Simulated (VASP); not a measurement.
Input of a VASP 6.6.1 run:

File INCAR:

```
SYSTEM = Si
PREC = Accurate
ENCUT = 520
EDIFF = 1E-7
ISMEAR = -1
SIGMA = 0.02
LREAL = .False.
LASPH = .True.
NELM = 100
ALGO = Normal
ISIF = 2
LWAVE = .False.
LCHARG = .False.
LDIPOL = .True.
IDIPOL = 3
DIPOL = 0.5 0.5 0.500
GGA = PS
IBRION = 2
NSW = 32
EDIFFG = -0.01
```

The input KPOINTS:

```
regular mesh
0
Gamma
  7 7 1
  0 0 0
```

POSCAR

```
Si
1.0
    3.8424174388      0.0000000000      0.0000000000
    0.0000000000      3.8424174388      0.0000000000
    0.0000000000      0.0000000000     17.3585000000
Si
2
Direct
    0.7500000000      0.0000000000      0.4662267899
    0.2500000000      0.0000000000      0.5337732101
```

Potentials or basis: VASP PAW PBE potentials, release 64 (Si).

Run with:

```bash
$ cat potpaw_PBE.64/Si/POTCAR > POTCAR
$ mpirun -np 1 vasp_std > vasp.out
```

Estimate the band gap on the k mesh.

zero (bands 4 and 5 overlap by 0.51 eV).

Estimate the energy gained by relaxing.

0.0 meV/atom.

Forces in eV/Å, atoms in the order of the input:
```
Si   0.000  0.000 -0.005
Si   0.000  0.000  0.005
```

Caveat: the PAW data sets were made with another functional, which shifts forces and pressure a little.

The PBEsol relaxation behind this (2 atoms in its input) took 43 s of wall time on one MPI rank of AMD EPYC 9R45 (Zen 5). The host was shared, so the time is rough.
